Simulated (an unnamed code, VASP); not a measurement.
**In3AgI4: VASP beside the unnamed code**

```
In Ag I
1.0
     6.99973    0.00000    0.00000
     0.00000    6.99973    0.00000
     0.00000    0.00000    6.99973
In Ag I
3 1 4
Direct
  0.50000 0.00000 0.00000
  0.00000 0.50000 0.00000
  0.00000 0.00000 0.50000
  0.50000 0.50000 0.50000
  0.00000 0.50000 0.50000
  0.50000 0.00000 0.50000
  0.50000 0.50000 0.00000
  0.00000 0.00000 0.00000
```

Alike in both runs: task relaxation of cell and atoms; functional PBE; k mesh 4 × 4 × 4; occupations gaussian, width 0.1 eV; no spin polarisation.

|  | VASP | unnamed code |
| --- | --- | --- |
| version | VASP 6.6.1 | unnamed code |
| potentials or method | VASP PAW PBE potentials, release 64 (In_d, Ag, I) | scalar-relativistic, plane waves, PAW |
| plane-wave cutoff (eV) | 600 | 420 |
| valence electrons in the cell | 78 | 126 |

```csv
,VASP,unnamed code,unnamed code less VASP
"gap on the k mesh at the Fermi level, each at its own relaxed structure (eV)",none,none,-
relaxed volume (Å³/atom),40.02,39.74,-0.286
relaxed length of the cell vector where the two differ most in proportion (Å),6.841,6.825,-0.0163
```

A gap of «none» marks a metal or a gap that the smearing closes. VASP's potentials hold 78 valence electrons a cell and the unnamed code's 126, so a difference there can come from the potentials and not from the codes.

Spin-orbit coupling is off throughout.

Run times:

|  | VASP | unnamed code |
| --- | --- | --- |
| wall time | not given | 36 s |
| run on | 1 core | 1 thread |
| processor | Intel Xeon 6975P-C (Granite Rapids) | Intel Xeon 6975P-C (Granite Rapids) |
| launch command | `mpirun -np 1 vasp_std > vasp.out` | `dft run input.yaml --threads 1 --pin off --max-ram 2560MiB --backend cpu --events-out ev --progress --plain --runs-dir out` |

Each time is that of a single run on a host shared with other jobs, which can slow it. The unnamed code's time covers its whole relaxation, of 4 steps. The unnamed code was a development build.
